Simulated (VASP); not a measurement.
A run of VASP 6.6.1 is set up as follows.

POSCAR

```
Ta
1.0
    4.6143031254      0.0000000000      0.0000000000
   -2.3071515628      3.9961037274      0.0000000000
    0.0000000000      0.0000000000      2.9314536347
Ta
3
Direct
    0.3333317673      0.0000000000      0.3333333333
    0.0000000000      0.3333317673      0.6666666667
    0.6666682327      0.6666682327      0.0000000000
```

Contents of INCAR.step1:

```
ALGO = Normal
EDIFF = 1E-4
ENCUT = 520
GGA = PE
ISMEAR = 0
LASPH = True
LCHARG = False
LREAL = False
LWAVE = True
NBANDS = 24
NELM = 80
PREC = Accurate
SIGMA = 0.1
```

File INCAR.step2:

```
ALGO = Normal
EDIFF = 1E-7
ENCUT = 520
ISIF = 2
ISMEAR = 0
ISTART = 1
LASPH = True
LCHARG = False
LMIXTAU = True
LREAL = False
LWAVE = False
METAGGA = R2SCAN
NBANDS = 24
NELM = 80
PREC = Accurate
SIGMA = 0.1
```

KPOINTS

```
k-points
0
Gamma
  6 6 4
```

Potentials or basis: VASP PAW PBE potentials, release 64 (Ta_pv).

Run with:

```sh
$ cat potpaw_PBE.64/Ta_pv/POTCAR > POTCAR
$ cp INCAR.step1 INCAR
$ mpirun -np 1 vasp_std > vasp.out
$ cp INCAR.step2 INCAR
$ mpirun -np 1 vasp_std > vasp.out
```

Question: Predict the pressure.

Answer: 0.8 GPa.

Question: Predict the band gap on the k mesh.

Answer: Zero (an odd number of electrons rules out a gap without spin polarisation).

Caveat: the k points lie up to 0.54 Å⁻¹ apart, too coarse for converged energies and pressures of a metal; the PAW data sets were made with another functional, which shifts forces and pressure a little; spin-orbit coupling is left out, which moves the levels of the heavy elements.

The r2SCAN single point behind this (3 atoms in its input) needed 51 s (wall time) on one MPI rank of Intel Xeon 6975P-C (Granite Rapids). The host was shared with other jobs, which can slow a run.
